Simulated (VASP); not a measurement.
Set up this calculation in VASP 6.6.1, as the native input.

```yaml
Task: single point
Functional: r2SCAN
Potentials_or_basis: VASP PAW PBE potentials, release 64 (Pb_d)
Cutoff: 520 eV
k_mesh: 12 × 12 × 4
Occupations: gaussian, width 0.1 eV
Spin: no spin polarisation
Dipole_correction: no
Further_INCAR_settings: ALGO = Normal; EDIFF = 1e-06; NBANDS = 36
```

Pb:

```
Pb
1.0
     3.55842    0.00000    0.00000
    -1.77921    3.08168    0.00000
     0.00000    0.00000   11.62938
Pb
4
Direct
  0.00000 0.00000 0.00000
  0.33333 0.66667 0.25000
  0.00000 0.00000 0.50000
  0.66667 0.33333 0.75000
```

This isn't the form of Pb at room conditions, which is fcc.

The input as run:

POSCAR

```
Pb
1.0
    3.5584210808      0.0000000000      0.0000000000
   -1.7792105404      3.0816830533      0.0000000000
    0.0000000000      0.0000000000     11.6293752602
Pb
4
Direct
    0.0000000000      0.0000000000      0.0000000000
    0.3333333333      0.6666666667      0.2500000000
    0.0000000000      0.0000000000      0.5000000000
    0.6666666667      0.3333333333      0.7500000000
```

INCAR.step1

```
SYSTEM = Pb
PREC = Accurate ; ENCUT = 520
ISMEAR = 0 ; SIGMA = 0.1
LREAL = .False. ; LASPH = .True.
NELM = 100 ; NBANDS = 36
GGA = PE ; ALGO = Normal
EDIFF = 1E-4 ; LWAVE = .True.
LCHARG = .False.
```

INCAR.step2

```
SYSTEM = Pb
PREC = Accurate ; ENCUT = 520
EDIFF = 1E-6 ; ISMEAR = 0
SIGMA = 0.1 ; LREAL = .False.
LASPH = .True. ; NELM = 100
ALGO = Normal ; ISIF = 2
LWAVE = .False. ; LCHARG = .False.
METAGGA = R2SCAN ; LMIXTAU = .True.
NBANDS = 36 ; ISTART = 1
```

KPOINTS

```
Automatic mesh
0
Gamma
  12 12 4
  0 0 0
```

Potentials or basis: VASP PAW PBE potentials, release 64 (Pb_d).

The run is started by

```bash
$ cat potpaw_PBE.64/Pb_d/POTCAR > POTCAR
$ cp INCAR.step1 INCAR
$ mpirun -np 1 vasp_std > vasp.out
$ cp INCAR.step2 INCAR
$ mpirun -np 1 vasp_std > vasp.out
```

Results of the run:

The pressure is -1.1 GPa and the band gap on the k mesh is zero (bands 28 and 29 overlap by 7.62 eV).

Caveat: the PAW data sets were made with another functional, which shifts forces and pressure a little; spin-orbit coupling is left out, which moves the levels of the heavy elements.

It took 28 min on 1 thread of Intel Xeon 8259CL (shared host), peak memory 0.4 GiB.
